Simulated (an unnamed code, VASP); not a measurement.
Ga27SbAs26: VASP beside the unnamed code

```xyz
54
Lattice="0.0000 8.4805 8.4805 8.4805 0.0000 8.4805 8.4805 8.4805 0.0000" Properties=species:S:1:pos:R:3 pbc="T T T"
Ga   -0.0690   -0.0690   -0.0690
Ga    2.8958    2.8958   -0.0690
Ga    5.6537    5.6537    0.0025
Ga    2.8958   -0.0690    2.8958
Ga    5.6565    2.8246    2.8246
Ga    8.4828    5.6509    2.8246
Ga    5.6537    0.0025    5.6537
Ga    8.4828    2.8246    5.6509
Ga   11.3049    5.6537    5.6537
Ga   -0.0690    2.8958    2.8958
Ga    2.8246    5.6565    2.8246
Ga    5.6509    8.4828    2.8246
Ga    2.8246    2.8246    5.6565
Ga    5.6537    5.6537    5.6537
Ga    8.4828    8.4828    5.6565
Ga    5.6509    2.8246    8.4828
Ga    8.4828    5.6565    8.4828
Ga   11.3104    8.4775    8.4775
Ga    0.0025    5.6537    5.6537
Ga    2.8246    8.4828    5.6509
Ga    5.6537   11.3049    5.6537
Ga    2.8246    5.6509    8.4828
Ga    5.6565    8.4828    8.4828
Ga    8.4775   11.3104    8.4775
Ga    5.6537    5.6537   11.3049
Ga    8.4775    8.4775   11.3104
Ga   11.3104   11.3104   11.3104
Sb    1.4134    1.4134    1.4134
As    4.2566    4.2566    1.4165
As    7.0508    7.0508    1.4165
As    4.2566    1.4165    4.2566
As    7.0675    4.2399    4.2399
As    9.8909    7.0508    4.2566
As    7.0508    1.4165    7.0508
As    9.8909    4.2566    7.0508
As   12.7229    7.0651    7.0651
As    1.4165    4.2566    4.2566
As    4.2399    7.0675    4.2399
As    7.0508    9.8909    4.2566
As    4.2399    4.2399    7.0675
As    7.0675    7.0675    7.0675
As    9.8940    9.8940    7.0698
As    7.0508    4.2566    9.8909
As    9.8940    7.0698    9.8940
As   12.7181    9.8940    9.8940
As    1.4165    7.0508    7.0508
As    4.2566    9.8909    7.0508
As    7.0651   12.7229    7.0651
As    4.2566    7.0508    9.8909
As    7.0698    9.8940    9.8940
As    9.8940   12.7181    9.8940
As    7.0651    7.0651   12.7229
As    9.8940    9.8940   12.7181
As   12.7229   12.7229   12.7229
```

Alike in both runs: functional PBE; k mesh 2 × 2 × 2; occupations fermi-dirac, width 0.01 eV; no spin polarisation.

The unnamed code relaxed the structure, and its values are those at the end. VASP's run is a single point on that final structure, the one shown.

|  | VASP | unnamed code |
| --- | --- | --- |
| version | VASP 6.6.1 | unnamed code |
| potentials or method | VASP PAW PBE potentials, release 64 (Ga_d, Sb, As) | plane-wave PAW, scalar-relativistic |
| plane-wave cutoff (eV) | 520 | 420 |
| valence electrons in the cell | 486 | 756 |

The unnamed code gave:

```
gap on the k mesh at the Fermi level (eV) : 0.50
pressure (GPa)                            : 3.9
```

Question: Which values does VASP return?

Answer: gap on the k mesh at the Fermi level (eV): 0.50; pressure (GPa): 4.1.

VASP's potentials hold 486 valence electrons a cell and the unnamed code's 756, so a difference there can come from the potentials and not from the codes. The unnamed code's warnings: stress scf threshold loose.

Neither program's run includes spin-orbit coupling.

Run times:

|  | VASP | unnamed code |
| --- | --- | --- |
| wall time | not given | 196 s |
| run on | 1 MPI rank | 4 threads |
| processor | AMD EPYC 7R13 (Zen 3) | Arm Neoverse V1 |
| GPUs | 1 NVIDIA H100 GPU | none |
| launch command | `mpirun -np 1 vasp_std > vasp.out` | `dft run input.yaml --threads 4 --pin off --max-ram 8192MiB --backend cpu --events-out ev --progress --plain --runs-dir out` |

Each run was timed once on a host shared with other jobs, which can slow it. The unnamed code's time covers its whole relaxation, of 4 steps. The unnamed code was a development build.
